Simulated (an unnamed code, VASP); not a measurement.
**ZnSnN in VASP and in the unnamed code**

Contents of INCAR:

```
PREC = Accurate ; ENCUT = 520
EDIFF = 1E-6 ; ISMEAR = 0
SIGMA = 0.1 ; LREAL = F
LASPH = T ; NELM = 80
ALGO = Normal ; ISIF = 2
LWAVE = F ; LCHARG = F
GGA = PE ; NBANDS = 22
```

KPOINTS

```
Automatic mesh
0
Gamma
  6 6 4
```

The input POSCAR:

```
ZnSnN
1.0
    3.3854096444      0.0000000000      0.0000000000
    0.1790178713      3.4284206026      0.0000000000
    0.0276889168      0.3880613122      4.4507995918
Zn Sn N
1 1 1
Direct
    0.5020283986      0.4794102461      0.5838758742
    0.0010233416      0.0170427313      0.0489665784
    0.4969482596      0.0035470227      0.3671575475
```

Input for the unnamed code:

```yaml
crystal:
  lattice:
    - [3.3854096444, 0.0, 0.0]
    - [0.1790178713, 3.4284206026, 0.0]
    - [0.0276889168, 0.3880613122, 4.4507995918]
  atoms:
    - { symbol: Zn, position: [0.5020283986, 0.4794102461, 0.5838758742] }
    - { symbol: Sn, position: [0.0010233416, 0.0170427313, 0.0489665784] }
    - { symbol: "N", position: [0.4969482596, 0.0035470227, 0.3671575475] }
basis:
  ecutwfc: 420
kpoints:
  mp_grid: { grid: [6, 6, 4] }
hamiltonian:
  xc: pbe
scf:
  occupations: { method: gaussian, width: 0.1 }
  lower_state_search: "off"
output:
  forces: true
  stress: true
  eigenvalues: true
```

Change from the starting cell: the structure that the rattled cell fell into.

Alike in both runs: task single point; functional PBE; k mesh 6 × 6 × 4; occupations gaussian, width 0.1 eV; no spin polarisation.

|  | VASP | unnamed code |
| --- | --- | --- |
| version | VASP 6.6.1 | unnamed code |
| potentials or method | VASP PAW PBE potentials, release 64 (Zn, Sn_d, N), cutoff 520 eV | scalar-relativistic, plane waves, PAW |
| valence electrons in the cell | 31 | 31 |

|  | VASP | unnamed code | unnamed code less VASP |
| --- | --- | --- | --- |
| gap on the k mesh at the Fermi level (eV) | none | none | - |
| pressure (GPa) | 1.1 | 0.8 | -0.29 |
| traceless stress, the component that is largest in VASP (GPa) | -0.65 | -0.44 | +0.216 |
| rms of the force components (eV/Å) | 0.036 | 0.040 | +0.0047 |

Atom by atom the forces differ by 0.023 eV/Å (rms over components). A gap of «none» marks a metal or a gap that the smearing closes. The functional is the same, so the differences come from potentials, cutoffs and numerics.

How long it took:

|  | VASP | unnamed code |
| --- | --- | --- |
| wall time | not given | 11 s |
| run on | 1 core | 1 thread |
| processor | Intel Xeon 6975P-C (Granite Rapids) | AMD EPYC (Zen 3) |
| launch command | `mpirun -np 1 vasp_std > vasp.out` | `dft run input.yaml --threads 1 --pin off --max-ram 2560MiB --backend cpu --events-out ev --progress --plain --runs-dir out` |

Each time is that of a single run on a host shared with other jobs, which can slow it. A run may also have computed things that aren't shown. The unnamed code was a development build.
